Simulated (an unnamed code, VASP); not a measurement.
Two plane-wave programs on MnAs

```xyz
4
Lattice="3.7100 0.0000 0.0000 -1.8550 3.2130 0.0000 0.0000 0.0000 5.6910" Properties=species:S:1:pos:R:3 pbc="T T T"
Mn    0.0000    0.0000    0.0000
Mn    0.0000    0.0000    2.8455
As    0.0000    2.1420    1.4227
As    1.8550    1.0710    4.2683
```

Alike in both runs: task single point; functional PBE; k mesh 10 × 10 × 6; occupations fermi-dirac, width 0.05 eV; no spin polarisation.

```csv
,VASP,unnamed code
version,VASP 6.6.1,unnamed code
potentials or method,"VASP PAW PBE potentials, release 64 (Mn_pv, As)",PAW plane waves
plane-wave cutoff (eV),520,420
valence electrons in the cell,36,60
```

```csv
,VASP,unnamed code,unnamed code less VASP
pressure (GPa),-19.2,-19.3,-0.06
"traceless stress, the component that is largest in VASP (GPa)",-1.60,-1.68,-0.081
```

VASP's potentials hold 36 valence electrons a cell and the unnamed code's 60, so a difference there can come from the potentials and not from the codes.

Run times:

- unnamed code: 14 s of wall time on 2 threads of an AMD EPYC 7571, started by `dft run input.yaml --threads 2 --pin off --max-ram 5632MiB --backend cpu --events-out ev --progress --plain --runs-dir out`.

Each run was timed once on a shared host, so it is rough. A run may also have computed things that aren't shown. The unnamed code was a development build.
